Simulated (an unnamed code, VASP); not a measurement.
# Two plane-wave programs on BIr2

The input POSCAR:

```
BIr2
1.0
    0.0000000000      2.8491830000      2.8491830000
    2.8491830000      0.0000000000      2.8491830000
    2.8491830000      2.8491830000      0.0000000000
B Ir
1 2
Direct
    0.0000000000      0.0000000000      0.0000000000
    0.2500000000      0.2500000000      0.2500000000
    0.7500000000      0.7500000000      0.7500000000
```

INCAR.step1

```
  ALGO = Normal
  EDIFF = 1E-5
  ENCUT = 550
  GGA = PE
  GGA_COMPAT = False
  ISMEAR = -1
  LASPH = True
  LCHARG = False
  LREAL = False
  LWAVE = True
  NBANDS = 18
  NELM = 120
  PREC = Accurate
  SIGMA = 0.1
```

Contents of INCAR.step2:

```
  ALGO = Normal
  EDIFF = 1E-6
  ENCUT = 550
  GGA_COMPAT = False
  ISIF = 2
  ISMEAR = -1
  ISTART = 1
  LASPH = True
  LCHARG = False
  LMIXTAU = True
  LREAL = False
  LWAVE = False
  METAGGA = R2SCAN
  NBANDS = 18
  NELM = 120
  PREC = Accurate
  SIGMA = 0.1
```

File KPOINTS:

```
k-points
0
Gamma
  10 10 10
```

Input for the unnamed code:

```yaml
crystal:
  lattice:
    - [0.0, 2.849183, 2.849183]
    - [2.849183, 0.0, 2.849183]
    - [2.849183, 2.849183, 0.0]
  atoms:
    - { symbol: B, position: [0.0, 0.0, 0.0] }
    - { symbol: Ir, position: [0.25, 0.25, 0.25] }
    - { symbol: Ir, position: [0.75, 0.75, 0.75] }
  symmetry: { tolerance: 0.0003 }
kpoints:
  mp_grid: { grid: [10, 10, 10], shift: [0, 0, 0] }
  band_path:
    path:
      - [0.375, 0.375, 0.75]
      - [0.0, 0.0, 0.0]
      - [0.5, 0.5, 0.5]
      - [0.5, 0.25, 0.75]
      - [0.5, 0.0, 0.5]
    npoints: 13
magnetization:
  spin_polarized: false
scf:
  occupations: { method: fermi_dirac }
  lower_state_search: "off"
  max_iter: 200
hamiltonian:
  pseudopotentials: { kind: paw }
  xc: r2scan
basis:
  ecutwfc: 500
  fft_grid_basis: typed
output:
  forces: true
  stress: true
  eigenvalues: true
  bader: true
  populations: true
  elf: true
  write_potential: true
  volumetric_format: npy
  dos:
    e_range: [-12, 8]
    de: 0.05
    projected: { site_lists: { B: [B], Ir: [Ir] } }
checkpoint:
  read: saved_state
```

Alike in both runs: task single point; functional r2SCAN; k mesh 10 × 10 × 10; no spin polarisation.

|  | VASP | unnamed code |
| --- | --- | --- |
| version | VASP 6.6.1 | unnamed code |
| potentials or method | VASP PAW PBE potentials, release 64 (B, Ir) | PAW plane waves |
| plane-wave cutoff (eV) | 550 | 500 |
| occupations | fermi-dirac, width 0.1 eV | fermi-dirac |
| valence electrons in the cell | 21 | 37 |

```tsv
	VASP	unnamed code	unnamed code less VASP
pressure (GPa)	-40.7	-41.4	-0.67
```

VASP's potentials were made for PBE, not for r2SCAN. Both programs put the cell under strong tension, so it lies far from rest at this level. VASP's potentials hold 21 valence electrons a cell and the unnamed code's 37, so a difference there can come from the potentials and not from the codes.

Neither program's run includes spin-orbit coupling.
